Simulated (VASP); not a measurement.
# SrLi2 (Fm-3m) in VASP: single point with PBEsol

Aim: the single point of SrLi2 with PBEsol.

All numbers are computed with VASP 6.6.1; they aren't measurements. Logs are shortened: lines on timing, memory, paths and dates and some standing lists are left out, and cuts for length are marked.

## (1) The cell of the first run

The structure is cubic, space group Fm-3m (No. 225). The conventional cell has a = 6.189 Å, b = 6.189 Å, c = 6.189 Å, α = 90.00°, β = 90.00°, γ = 90.00°. Sr (site symmetry m-3m) has 8 Li at 2.68 Å within 3.5 Å. Within 3.5 Å of Li (site symmetry -43m) lie 4 Sr at 2.68 Å and 6 Li at 3.09 Å.

## (2) Single point, PBEsol

Input file POSCAR:

```
SrLi2
1.0
    0.0000000000      3.0944770000      3.0944770000
    3.0944770000      0.0000000000      3.0944770000
    3.0944770000      3.0944770000      0.0000000000
Sr Li
1 2
Direct
    0.0000000000      0.0000000000      0.0000000000
    0.2500000000      0.2500000000      0.2500000000
    0.7500000000      0.7500000000      0.7500000000
```

Input file INCAR.step1:

```
PREC = Accurate ; ENCUT = 650
EDIFF = 1E-6 ; ISMEAR = 1
SIGMA = 0.0108 ; LREAL = F
LASPH = T ; NELM = 120
ALGO = Normal ; ISIF = 2
LWAVE = F ; LCHARG = T
GGA = PS ; NBANDS = 15
GGA_COMPAT = F ; NEDOS = 2001
LORBIT = 11
```

Input file KPOINTS.step1:

```
Automatic mesh
0
Gamma
  7 7 7
```

Input file INCAR.step2:

```
PREC = Accurate ; ENCUT = 650
EDIFF = 1E-6 ; ISMEAR = -5
SIGMA = 0.0108 ; LREAL = F
LASPH = T ; NELM = 120
ALGO = Normal ; ISIF = 2
LWAVE = F ; LCHARG = F
GGA = PS ; LORBIT = 11
NEDOS = 1001 ; ICHARG = 11
GGA_COMPAT = F
```

Input file KPOINTS.step2:

```
Automatic mesh
0
Gamma
  11 11 11
```

Potentials or basis: VASP PAW PBE potentials, release 64 (Sr_sv, Li_sv).

Launch:

```bash
cat potpaw_PBE.64/Sr_sv/POTCAR potpaw_PBE.64/Li_sv/POTCAR > POTCAR
cp INCAR.step1 INCAR
cp KPOINTS.step1 KPOINTS
mpirun -np 1 vasp_std > vasp.out
cp INCAR.step2 INCAR
cp KPOINTS.step2 KPOINTS
mpirun -np 1 vasp_std > vasp.out
```

OUTCAR:

```text
PREC = Accurate
   ENCUT = 650
   EDIFF = 1E-6
   ISMEAR = -5
   LREAL = F
   LASPH = T
   NELM = 120
   ISIF = 2
   GGA = PS
   LORBIT = 11
   ICHARG = 11

 ion  position               nearest neighbor table
   1  0.000  0.000  0.000-   3 2.68   3 2.68   3 2.68   2 2.68   3 2.68   2 2.68   2 2.68   2 2.68

   2  0.250  0.250  0.250-   1 2.68   1 2.68   1 2.68   1 2.68
   3  0.750  0.750  0.750-   1 2.68   1 2.68   1 2.68   1 2.68

  LATTYP: Found a face centered cubic cell.
 ALAT       =     6.1889540000

  Lattice vectors:

 A1 = (   0.0000000000,   3.0944770000,   3.0944770000)
 A2 = (   3.0944770000,   0.0000000000,   3.0944770000)
 A3 = (   3.0944770000,   3.0944770000,   0.0000000000)

Analysis of symmetry for initial positions (statically):
=====================================================================
 Subroutine PRICEL returns:
 Original cell was already a primitive cell.

 Routine SETGRP: Setting up the symmetry group for a
 face centered cubic supercell.

 Subroutine GETGRP returns: Found 48 space group operations
 (whereof 48 operations were pure point group operations)
 out of a pool of 48 trial point group operations.

The static configuration has the point symmetry O_h .

Analysis of symmetry for dynamics (positions and initial velocities):
=====================================================================
 Subroutine PRICEL returns:
 Original cell was already a primitive cell.

 Routine SETGRP: Setting up the symmetry group for a
 face centered cubic supercell.

 Subroutine GETGRP returns: Found 48 space group operations
 (whereof 48 operations were pure point group operations)
 out of a pool of 48 trial point group operations.

The dynamic configuration has the point symmetry O_h .

 Subroutine INISYM returns: Found 48 space group operations
 (whereof 48 operations are pure point group operations),
 and found     1 'primitive' translations

----------------------------------------------------------------------------------------

                                     Primitive cell

  volume of cell :      59.2641

  direct lattice vectors                    reciprocal lattice vectors
     0.000000000  3.094477000  3.094477000    -0.161578192  0.161578192  0.161578192
     3.094477000  0.000000000  3.094477000     0.161578192 -0.161578192  0.161578192
     3.094477000  3.094477000  0.000000000     0.161578192  0.161578192 -0.161578192

  length of vectors
[... 103 lines left out ...]
   IALGO  =     38    algorithm
   IMIX   =      4    mixing-type and parameters
     AMIX     =   0.40;   BMIX     =  1.00
     AMIX_MAG =   1.60;   BMIX_MAG =  1.00
  volume/ion in A,a.u.               =      19.75       133.31
  Fermi-wavevector in a.u.,A,eV,Ry     =   1.058078  1.999477 15.232109  1.119528
  Thomas-Fermi vector in A             =   2.193374
   LORBIT       =     11    0 simple, 1 ext, 2 COOP (PROOUT), +10 PAW based schemes
   GGA     = PS    functional components
   LHFCALC =     F    Hartree Fock is set to
   AEXX    =    0.0000 exact exchange contribution
   IVDW    =     0    specifies the selected vdW correction
   LEPSILON=     F    determine dielectric tensor
   LRPA    =     F    only Hartree local field effects (RPA)
 non-spin polarized calculation
 Fermi weights with tetrahedron method with Bloechl corrections
  energy-cutoff  :      650.00
  volume of cell :       59.26
 maximum number of plane-waves:      2249

 number of electron      16.0000012 magnetization

 Free energy of the ion-electron system (eV)
  ---------------------------------------------------
  ext. energy  EPLUGINS =         0.00000000
  ---------------------------------------------------
  free energy    TOTEN  =        -2.33923213 eV

  energy without entropy =       -2.33923213  energy(sigma->0) =       -2.33923213

 E-fermi :   3.1632     XC(G=0):  -8.7205

 val. band max:        3.2016410546   @ k =   0.4545   0.3636   0.0909
 cond. band min:       3.1222874576   @ k =  -0.1818   0.2727   0.0909
 fundamental gap:     -0.0793535971
 Fermi energy:         3.1632335550

 k-point     1 :       0.0000    0.0000    0.0000
  band No.  band energies     occupation
      1     -43.6495      2.00000
      2     -43.6276      2.00000
      3     -32.8095      2.00000
      4     -14.9273      2.00000
      5     -14.9273      2.00000
      6     -14.9273      2.00000
      7      -1.0591      2.00000
      8       3.0166      2.00000
      9       3.0166      2.00000
     10       3.0166      2.00000
     11       6.1588      0.00000
     12       6.1588      0.00000
[... 331 lines left out ...]
 k-point    24 :      -0.1818    0.1818    0.0000
  band No.  band energies     occupation
      1     -43.6446      2.00000
      2     -43.6314      2.00000
      3     -32.8058      2.00000
      4     -15.0309      2.00000
      5     -14.9781      2.00000
      6     -14.9453      2.00000
      7      -0.0135      2.00000
      8       2.9822      2.00000
      9       3.0353      2.34777
     10       3.8501      0.00000
     11       4.7313      0.00000
     12       6.4936      0.00000

 [... further k-points ...]

------------------------ aborting loop because EDIFF is reached ----------------------------------------

  FORCE on cell =-STRESS in cart. coord.  units (eV):
  Direction    XX          YY          ZZ          XY          YZ          ZX
  --------------------------------------------------------------------------------------
  -------------------------------------------------------------------------------------
  Total        5.9519230      5.9519230      5.9519230      0.0000000      0.0000000      0.0000000
  in kB      160.9074356    160.9074356    160.9074356      0.0000000      0.0000000      0.0000000
  external PRESSURE =     160.9074356 kB  Pullay stress =       0.0000000 kB

 VOLUME and BASIS-vectors are now :
 -----------------------------------------------------------------------------
  energy-cutoff  :      650.00
  volume of cell :       59.26
      direct lattice vectors                 reciprocal lattice vectors
     0.000000000  3.094477000  3.094477000    -0.161578192  0.161578192  0.161578192
     3.094477000  0.000000000  3.094477000     0.161578192 -0.161578192  0.161578192
     3.094477000  3.094477000  0.000000000     0.161578192  0.161578192 -0.161578192

 POSITION                                       TOTAL-FORCE (eV/Angst)
 -----------------------------------------------------------------------------------
      0.00000      0.00000      0.00000         0.000000     -0.000000      0.000000
      1.54724      1.54724      1.54724        -0.000000     -0.000000     -0.000000
      4.64172      4.64172      4.64172        -0.000000      0.000000     -0.000000
 -----------------------------------------------------------------------------------
    total drift:                                0.000000      0.000000      0.000000

  FREE ENERGIE OF THE ION-ELECTRON SYSTEM (eV)
  ---------------------------------------------------
  free  energy   TOTEN  =        -2.3392321330 eV

  energy  without entropy=       -2.3392321330  energy(sigma->0) =       -2.33923213

 total charge

# of ion       s       p       d       tot
------------------------------------------
    1        2.103   5.679   0.392   8.174
    2        2.052   0.101   0.000   2.153
    3        2.052   0.101   0.000   2.153
--------------------------------------------------
tot          6.208   5.881   0.392  12.481
```

OSZICAR.step1:

```text
N       E                     dE             d eps       ncg     rms          rms(c)
DAV:   1     0.878230999506E+02    0.87823E+02   -0.82668E+03   600   0.126E+03
DAV:   2     0.670878089687E+01   -0.81114E+02   -0.77158E+02   783   0.262E+02
DAV:   3    -0.215928872512E+01   -0.88681E+01   -0.86114E+01  1121   0.492E+01
DAV:   4    -0.235071117968E+01   -0.19142E+00   -0.19042E+00   731   0.104E+01
DAV:   5    -0.235751402940E+01   -0.68028E-02   -0.67998E-02   940   0.140E+00    0.191E+01
DAV:   6    -0.232931651044E+01    0.28198E-01   -0.30207E-02   910   0.986E-01    0.116E+01
DAV:   7    -0.232433303749E+01    0.49835E-02   -0.61985E-02   921   0.137E+00    0.356E-01
DAV:   8    -0.232426686086E+01    0.66177E-04   -0.36600E-03   765   0.455E-01    0.932E-02
DAV:   9    -0.232430496957E+01   -0.38109E-04   -0.27380E-04   888   0.118E-01    0.465E-02
DAV:  10    -0.232430388734E+01    0.10822E-05   -0.18031E-05   720   0.347E-02    0.145E-02
DAV:  11    -0.232430392849E+01   -0.41147E-07   -0.97556E-07   572   0.943E-03
   1 F= -.23243039E+01 E0= -.23242151E+01  d E =-.266374E-03
```

Wall time 65 s (1 thread of Intel Xeon 8481C, shared host); peak memory 0.22 GiB.

Results:

- Valence electrons inside the program's atomic spheres: Sr 8.17; Li 2.15

Caveat: the PAW data sets were made with another functional, which shifts forces and pressure a little.
